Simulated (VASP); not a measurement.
Runs of VASP 6.6.1 on NaH. The structure is cubic, space group Fm-3m (No. 225). Conventional cell: a = 4.795 Å, b = 4.795 Å, c = 4.795 Å, α = 90.00°, β = 90.00°, γ = 90.00°. Na (site symmetry m-3m) has 6 H at 2.40 Å within 3.2 Å. Within 3.2 Å of H (site symmetry m-3m) lie 6 Na at 2.40 Å. 

```csv
level,k mesh,cutoff (eV),smearing,grid for exact exchange (PRECFOCK),share of exact exchange,screening parameter,gap on the mesh (eV),pressure (GPa)
PBE-based screened hybrid with 40 % exact exchange,4 × 4 × 4,400,gaussian 0.01 eV,Normal,0.4,0.2078 1/Å,5.49,-0.6
PBE,4 × 4 × 4,500,gaussian 0.01 eV,-,-,-,3.80,0.5
PBEsol,6 × 6 × 6,500,gaussian 0.01 eV,-,-,-,3.65,(a)
r2SCAN,6 × 6 × 6,550,methfessel-paxton 0.2 eV,-,-,-,4.46,(b)
PBE-based global hybrid with 10 % exact exchange,4 × 4 × 4,400,gaussian 0.01 eV,Normal,0.1,-,4.51,0.0
```

Alike in all rows: task single point; potentials or basis VASP PAW PBE potentials, release 64 (Na_pv, H); no spin polarisation; cell as given.

**Question.** Estimate the missing entries.

**Answer.** (a) -0.1; (b) -0.3.

Caveats: some runs use coarse meshes; the structure was generated, so it needn't be the stable form of NaH; the PAW data sets were made with another functional, which shifts forces and pressure a little (at least some runs).

A k mesh can miss the band edges.

Run times: 5 timed runs behind this (inputs of 2 atoms) took 8.6 s to 1.9 min of wall time each (median 50 s), on one MPI rank of Intel Xeon 8259CL. Among them: PBE single point, 8.6 s; PBEsol single point, 11 s; r2SCAN single point, 50 s. Launch command: `mpirun -np 1 vasp_std > vasp.out`. Each time covers all that its run computed. The hosts were shared with other jobs, which can slow a run.
